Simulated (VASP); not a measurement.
# MnAs (P6_3/mmc) in VASP: further runs

MnAs is run at these levels: PBE; tasks: relaxation of shape and atoms at fixed volume.

Program: VASP 6.6.1. These are calculated values, not measurements. Logs are shortened: lines on timing, memory, paths and dates and some standing lists are left out, and cuts for length are marked.

## (1) The cell of the first run

It takes space group P6_3/mmc (No. 194, hexagonal). Conventional cell: a = 3.692 Å, b = 3.692 Å, c = 5.557 Å, α = 90.00°, β = 90.00°, γ = 120.00°. Mn (site symmetry -3m) has 6 As at 2.54 Å and 2 Mn at 2.78 Å within 3.4 Å. Within 3.7 Å of As (site symmetry -6m2) lie 6 Mn at 2.54 Å and 12 As at 3.50 to 3.69 Å.

## (2) Relaxation of shape and atoms at fixed volume, PBE, collinear spin (16.40 Å³/atom)

INCAR reads:

```
PREC = Accurate ; ENCUT = 500
EDIFF = 1E-7 ; ISMEAR = 0
SIGMA = 0.1 ; LREAL = False
LASPH = True ; NELM = 200
ALGO = Normal ; ISIF = 4
LWAVE = False ; LCHARG = False
ISPIN = 2 ; MAGMOM = 3.14 3.14 -0.12 -0.12
LORBIT = 11 ; LMAXMIX = 4
GGA = PE ; IBRION = 2
NSW = 50 ; EDIFFG = -0.01
GGA_COMPAT = False ; NELMIN = 4
```

KPOINTS reads:

```
Automatic mesh
0
Gamma
  12 12 8
```

POSCAR reads:

```
MnAs
1.0
    3.6922474848      0.0000000000      0.0000000000
   -1.8461237424      3.1975801189      0.0000000000
    0.0000000000      0.0000000000      5.5569307353
Mn As
2 2
Direct
    0.0000000000      0.0000000000      0.0000000000
    0.0000000000      0.0000000000      0.5000000000
    0.3333333333      0.6666666667      0.2500000000
    0.6666666667      0.3333333333      0.7500000000
```

Potentials or basis: VASP PAW PBE potentials, release 64 (Mn_pv, As).

Command:

```console
> cat potpaw_PBE.64/Mn_pv/POTCAR potpaw_PBE.64/As/POTCAR > POTCAR
> mpirun -np 1 vasp_std > vasp.out
```

OUTCAR:

```text
PREC = Accurate
   ENCUT = 500
   EDIFF = 1E-7
   ISMEAR = 0
   LREAL = False
   LASPH = True
   NELM = 200
   ISIF = 4
   ISPIN = 2
   LORBIT = 11
   GGA = PE
   IBRION = 2
   NSW = 50
   EDIFFG = -0.01
   NELMIN = 4

 ion  position               nearest neighbor table
   1  0.000  0.000  0.000-   3 2.54   4 2.54   4 2.54   3 2.54   4 2.54   3 2.54   2 2.78   2 2.78

   2  0.000  0.000  0.500-   3 2.54   4 2.54   4 2.54   3 2.54   4 2.54   3 2.54   1 2.78   1 2.78

   3  0.333  0.667  0.250-   1 2.54   2 2.54   1 2.54   2 2.54   1 2.54   2 2.54
   4  0.667  0.333  0.750-   1 2.54   2 2.54   1 2.54   2 2.54   1 2.54   2 2.54

  LATTYP: Found a hexagonal cell.
 ALAT       =     3.6922474848
 C/A-ratio  =     1.5050266154

  Lattice vectors:

 A1 = (   3.6922474848,   0.0000000000,   0.0000000000)
 A2 = (  -1.8461237424,   3.1975801189,   0.0000000000)
 A3 = (   0.0000000000,   0.0000000000,   5.5569307353)

Analysis of symmetry for initial positions (statically):
=====================================================================
 Subroutine PRICEL returns:
 Original cell was already a primitive cell.

 Routine SETGRP: Setting up the symmetry group for a
 hexagonal supercell.

 Subroutine GETGRP returns: Found 24 space group operations
 (whereof 12 operations were pure point group operations)
 out of a pool of 24 trial point group operations.

The static configuration has the point symmetry D_3d.
 The point group associated with its full space group is D_6h.

Analysis of symmetry for dynamics (positions and initial velocities):
=====================================================================
 Subroutine PRICEL returns:
 Original cell was already a primitive cell.

 Routine SETGRP: Setting up the symmetry group for a
 hexagonal supercell.

 Subroutine GETGRP returns: Found 24 space group operations
 (whereof 12 operations were pure point group operations)
 out of a pool of 24 trial point group operations.

The dynamic configuration has the point symmetry D_3d.
 The point group associated with its full space group is D_6h.

Analysis of structural, dynamic, and magnetic symmetry:
=====================================================================
 Subroutine PRICEL returns:
 Original cell was already a primitive cell.

 Routine SETGRP: Setting up the symmetry group for a
 hexagonal supercell.

 Subroutine GETGRP returns: Found 24 space group operations
 (whereof 12 operations were pure point group operations)
[... 123 lines left out ...]
   EFERMI_NEDOS =   21; number of points for ismear=-14 and -15
   IALGO  =     38    algorithm
   IMIX   =      4    mixing-type and parameters
     AMIX     =   0.40;   BMIX     =  1.00
     AMIX_MAG =   1.60;   BMIX_MAG =  1.00
  volume/ion in A,a.u.               =      16.40       110.68
  Fermi-wavevector in a.u.,A,eV,Ry     =   1.340273  2.532749 24.440575  1.796332
  Thomas-Fermi vector in A             =   2.468599
   LORBIT       =     11    0 simple, 1 ext, 2 COOP (PROOUT), +10 PAW based schemes
   GGA     = PE    functional components
   LHFCALC =     F    Hartree Fock is set to
   AEXX    =    0.0000 exact exchange contribution
   IVDW    =     0    specifies the selected vdW correction
   LEPSILON=     F    determine dielectric tensor
   LRPA    =     F    only Hartree local field effects (RPA)
 conjugate gradient relaxation of ions
 spin polarized calculation
 Gauss-broadening in eV      SIGMA  =   0.10
  energy-cutoff  :      500.00
  volume of cell :       65.61
 maximum number of plane-waves:      1689
 NGX is ok and might be reduce to    28

--------------------------------------- Ionic step        1  -------------------------------------------

 number of electron      35.9999987 magnetization       5.9413469

 Free energy of the ion-electron system (eV)
  ---------------------------------------------------
  ext. energy  EPLUGINS =         0.00000000
  ---------------------------------------------------
  free energy    TOTEN  =       -28.27205537 eV

  energy without entropy =      -28.25807145  energy(sigma->0) =      -28.26506341

------------------------ aborting loop because EDIFF is reached ----------------------------------------

  FORCE on cell =-STRESS in cart. coord.  units (eV):
  Direction    XX          YY          ZZ          XY          YZ          ZX
  --------------------------------------------------------------------------------------
  -------------------------------------------------------------------------------------
  Total       -0.6542122     -0.6542122     -0.8436656      0.0000000      0.0000000     -0.0000000
  in kB      -15.9765141    -15.9765141    -20.6031526      0.0000000      0.0000000     -0.0000000
  external PRESSURE =     -17.5187269 kB  Pullay stress =       0.0000000 kB
[... 63 lines left out ...]
--------------------------------------- Ionic step        3  -------------------------------------------

 number of electron      35.9999981 magnetization       5.9474236

 Free energy of the ion-electron system (eV)
  ---------------------------------------------------
  ext. energy  EPLUGINS =         0.00000000
  ---------------------------------------------------
  free energy    TOTEN  =       -28.27234216 eV

  energy without entropy =      -28.25832012  energy(sigma->0) =      -28.26533114

 E-fermi :   7.1607     XC(G=0): -11.3307

 val. band max:        7.1595420044   @ k =   0.1667   0.1667   0.3750
 cond. band min:       7.1608431104   @ k =   0.0833   0.0000   0.3750
 fundamental gap:      0.0013011060
 Fermi energy:         7.1606556923

 spin component 1

 k-point     1 :       0.0000    0.0000    0.0000
  band No.  band energies     occupation
      1     -42.6954      1.00000
      2     -42.6954      1.00000
      3     -42.6826      1.00000
      4     -42.6826      1.00000
      5     -42.4870      1.00000
      6     -42.3573      1.00000
[... 661 lines left out ...]
     24      10.1197      0.00000
     25      11.8532      0.00000

 [... further k-points ...]

 spin component 2

 k-point     1 :       0.0000    0.0000    0.0000
  band No.  band energies     occupation
      1     -39.4223      1.00000
      2     -39.4166      1.00000
      3     -39.4166      1.00000
      4     -39.4013      1.00000
      5     -39.4013      1.00000
      6     -39.2724      1.00000
[... 694 lines left out ...]
  FREE ENERGIE OF THE ION-ELECTRON SYSTEM (eV)
  ---------------------------------------------------
  free  energy   TOTEN  =       -28.2723421574 eV

  energy  without entropy=      -28.2583201171  energy(sigma->0) =      -28.26533114

 reached required accuracy - stopping structural energy minimisation

 total charge

# of ion       s       p       d       tot
------------------------------------------
    1        0.288   6.255   5.087  11.630
    2        0.288   6.255   5.087  11.630
    3        1.221   1.521   0.055   2.798
    4        1.221   1.521   0.055   2.798
--------------------------------------------------
tot          3.019  15.552  10.285  28.856

 magnetization (x)

# of ion       s       p       d       tot
------------------------------------------
    1        0.034   0.024   2.984   3.042
    2        0.034   0.024   2.984   3.042
    3        0.006  -0.136   0.008  -0.123
    4        0.006  -0.136   0.008  -0.123
--------------------------------------------------
tot          0.079  -0.223   5.982   5.838
```

CONTCAR:

```text
MnAs
   1.00000000000000
     3.6981176115946841    0.0000000000000000   -0.0000000000000000
    -1.8490588057973421    3.2026637978275070    0.0000000000000000
     0.0000000000000000    0.0000000000000000    5.5393033896109642
  Mn              As
     2     2
Direct
     0.0000000000000000    0.0000000000000000    0.0000000000000000
     0.0000000000000000    0.0000000000000000    0.5000000000000000
     0.3333333332999970    0.6666666667000030    0.2500000000000000
     0.6666666667000030    0.3333333332999970    0.7500000000000000

  0.00000000E+00  0.00000000E+00  0.00000000E+00
  0.00000000E+00  0.00000000E+00  0.00000000E+00
  0.00000000E+00  0.00000000E+00  0.00000000E+00
  0.00000000E+00  0.00000000E+00  0.00000000E+00
```

It took 7.5 min on 1 thread of AMD EPYC 9755, shared host; peak memory 0.32 GiB.

Results:

```
Free energy                                           : -28.2723 eV
Energy gained by relaxing                             : 0.1 meV/atom
Ionic steps                                           : 3
Pressure after relaxing                               : -1.7 GPa
Net moment                                            : 5.95 μB per cell
Site moments                                          : Mn +3.04; As -0.12 μB
Valence electrons inside the program's atomic spheres : Mn 11.63; As 2.80
```

The path:
| step | energy change (eV) | largest force (eV/Å) | pressure (GPa) | volume (Å³) |
| --- | --- | --- | --- | --- |
| 1 | 0.0000 | 0.0000 | -1.75 | 65.61 |
| 2 | -0.0002 | 0.0000 | -1.73 | 65.61 |
| 3 | -0.0003 | 0.0000 | -1.69 | 65.61 |

Final structure:
```yaml
crystal:
  lattice:
    - [3.69812, 0.00000, 0.00000]
    - [-1.84906, 3.20266, 0.00000]
    - [0.00000, 0.00000, 5.53930]
  atoms:
    - { symbol: Mn, position: [0.00000, 0.00000, 0.00000] }
    - { symbol: Mn, position: [0.00000, 0.00000, 0.50000] }
    - { symbol: As, position: [0.33333, 0.66667, 0.25000] }
    - { symbol: As, position: [0.66667, 0.33333, 0.75000] }
```

[end of part 1 of 2]
